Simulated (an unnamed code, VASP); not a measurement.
## One calculation of B5H9, two programs

POSCAR

```
B5H9
1.0
   -3.5800000000      3.5800000000      2.6900000000
    3.5800000000     -3.5800000000      2.6900000000
    3.5800000000      3.5800000000     -2.6900000000
B H
5 9
Direct
    0.7714370795      0.7714370795      0.0000000000
   -0.0190929441      0.1571842336      0.1762771777
    0.8046298782     -0.0190929441      0.8237228223
   -0.0190929441      0.8046298782      0.8237228223
    0.1571842336     -0.0190929441      0.1762771777
    0.9557325052      0.2969249783      0.3411924730
    0.6145400322      0.9557325052      0.6588075270
    0.9557325052      0.6145400322      0.6588075270
    0.2969249783      0.9557325052      0.3411924730
    0.5504673241      0.5504673241      0.0000000000
    0.0150817857      0.2821868903      0.0000000000
    0.0150817857      0.0150817857      0.7328948954
    0.2821868903      0.0150817857      0.0000000000
    0.2821868903      0.2821868903      0.2671051046
```

The input INCAR.step1:

```
SYSTEM = B5H9
ALGO = Normal
EDIFF = 1E-4
ENCUT = 520
GGA = PE
ISMEAR = -1
LASPH = .True.
LCHARG = .False.
LREAL = .False.
LWAVE = .True.
NBANDS = 25
NELM = 60
PREC = Accurate
SIGMA = 0.05
```

Contents of INCAR.step2:

```
SYSTEM = B5H9
ALGO = Normal
EDIFF = 1E-8
ENCUT = 520
ISIF = 2
ISMEAR = -1
ISTART = 1
LASPH = .True.
LCHARG = .False.
LEFG = .True.
LMIXTAU = .True.
LREAL = .False.
LWAVE = .False.
METAGGA = R2SCAN
NBANDS = 25
NELM = 60
PREC = Accurate
SIGMA = 0.05
```

KPOINTS

```
k-points
0
Gamma
  7 7 7
  0 0 0
```

Input for the unnamed code:

```yaml
crystal:
  lattice:
    - [-3.58, 3.58, 2.69]
    - [3.58, -3.58, 2.69]
    - [3.58, 3.58, -2.69]
  atoms:
    - { symbol: B, position: [0.7714370795, 0.7714370795, 0.0] }
    - { symbol: B, position: [-0.0190929441, 0.1571842336, 0.1762771777] }
    - { symbol: B, position: [0.8046298782, -0.0190929441, 0.8237228223] }
    - { symbol: B, position: [-0.0190929441, 0.8046298782, 0.8237228223] }
    - { symbol: B, position: [0.1571842336, -0.0190929441, 0.1762771777] }
    - { symbol: H, position: [0.9557325052, 0.2969249783, 0.341192473] }
    - { symbol: H, position: [0.6145400322, 0.9557325052, 0.658807527] }
    - { symbol: H, position: [0.9557325052, 0.6145400322, 0.658807527] }
    - { symbol: H, position: [0.2969249783, 0.9557325052, 0.341192473] }
    - { symbol: H, position: [0.5504673241, 0.5504673241, 0.0] }
    - { symbol: H, position: [0.0150817857, 0.2821868903, 0.0] }
    - { symbol: H, position: [0.0150817857, 0.0150817857, 0.7328948954] }
    - { symbol: H, position: [0.2821868903, 0.0150817857, 0.0] }
    - { symbol: H, position: [0.2821868903, 0.2821868903, 0.2671051046] }
kpoints:
  mp_grid: { grid: [7, 7, 7] }
scf:
  occupations: { method: fermi_dirac, width: 0.05 }
hamiltonian:
  xc: r2scan
  pseudopotentials: { kind: paw }
output:
  forces: true
  stress: true
  populations: true
  efg:
    quadrupole_moments_barn: { B: 0.04059, H: 0.00285783 }
    contact_densities: true
```

Alike in both runs: task electric field gradients; functional r2SCAN; k mesh 7 × 7 × 7; occupations fermi-dirac, width 0.05 eV; no spin polarisation.

|  | VASP | unnamed code |
| --- | --- | --- |
| version | VASP 6.6.1 | unnamed code |
| potentials or method | VASP PAW PBE potentials, release 64 (B, H) | plane-wave PAW, scalar-relativistic |
| plane-wave cutoff (eV) | 520 | 500 |
| valence electrons in the cell | 24 | 24 |

```tsv
	VASP	unnamed code	unnamed code less VASP
gap on the k mesh at the Fermi level (eV)	6.06	6.06	-0.002
pressure (GPa)	-0.6	-0.6	+0.03
traceless stress, the component that is largest in VASP (GPa)	-0.31	-0.28	+0.029
rms of the force components (eV/Å)	0.080	0.080	-0.0007
size of Vzz on the site where it differs most (V/Å²)	23.1	19.4	-3.64
```

VASP's potentials were made for PBE, not for r2SCAN. Atom by atom the forces differ by 0.011 eV/Å (rms over components). With one functional, cell and mesh, what is left measures potentials, basis and numerics.

Run times:

- unnamed code: 36 s of wall time on 1 thread of an Arm Neoverse V1, started by `dft run input.yaml --threads 1 --pin off --max-ram 2560MiB --backend cpu --events-out ev --progress --plain --runs-dir out`.

Each run was timed once on a host shared with other jobs, which can slow it. A run may also have computed things that aren't shown. The unnamed code was a development build.
